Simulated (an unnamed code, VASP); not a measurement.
# ZrS: VASP beside the unnamed code

INCAR

```
SYSTEM = ZrS
PREC = Accurate
ENCUT = 520
EDIFF = 1E-6
ISMEAR = 0
SIGMA = 0.15
LREAL = .False.
LASPH = .True.
NELM = 60
ALGO = Normal
ISIF = 2
LWAVE = .False.
LCHARG = .False.
GGA = PS
NBANDS = 16
```

The input KPOINTS:

```
Automatic mesh
0
Gamma
  16 16 16
  0 0 0
```

The input POSCAR:

```
ZrS
1.0
    0.3176739355      2.7050031105      2.7050031105
    2.7050031105      0.3176739355      2.7050031105
    2.7050031105      2.7050031105      0.3176739355
Zr S
1 1
Direct
    0.0000000000      0.0000000000      0.0000000000
    0.5000000000      0.5000000000      0.5000000000
```

Input for the unnamed code:

```yaml
crystal:
  lattice:
    - [0.3176739355, 2.7050031105, 2.7050031105]
    - [2.7050031105, 0.3176739355, 2.7050031105]
    - [2.7050031105, 2.7050031105, 0.3176739355]
  atoms:
    - { symbol: Zr, position: [0.0, 0.0, 0.0] }
    - { symbol: S, position: [0.5, 0.5, 0.5] }
basis:
  ecutwfc: 420
kpoints:
  mp_grid: { grid: [16, 16, 16] }
hamiltonian:
  xc: pbesol
  pseudopotentials: { kind: paw, paw: { folder: soft_1 } }
scf:
  occupations: { method: gaussian, width: 0.15 }
output:
  forces: true
  stress: true
  eigenvalues: true
```

Alike in both runs: task single point; functional PBEsol; k mesh 16 × 16 × 16; occupations gaussian, width 0.15 eV; no spin polarisation.

|  | VASP | unnamed code |
| --- | --- | --- |
| version | VASP 6.6.1 | unnamed code |
| potentials or method | VASP PAW PBE potentials, release 64 (Zr_sv, S) | scalar-relativistic, plane waves, PAW |
| plane-wave cutoff (eV) | 520 | 420 |
| valence electrons in the cell | 18 | 18 |

```csv
,VASP,unnamed code,unnamed code less VASP
gap on the k mesh at the Fermi level (eV),none,none,-
pressure (GPa),9.8,9.6,-0.20
"traceless stress, the component that is largest in VASP (GPa)",-2.07,-2.14,-0.078
```

VASP's potentials were made for PBE, not for PBEsol, and the unnamed code warns of the same on its side. A gap of «none» marks a metal or a gap that the smearing closes. The functional is the same, so the differences come from potentials, cutoffs and numerics.

Time and hardware:

- unnamed code: 24 s of wall time on 1 thread of an Arm Neoverse N1, started by `dft run input.yaml --threads 1 --pin off --max-ram 2048MiB --backend cpu --events-out ev --progress --plain --runs-dir out`.

Each run was timed once on a host shared with other jobs, which can slow it. A time includes anything else that the run computed. The unnamed code was a development build. These times show the scale of the cost.
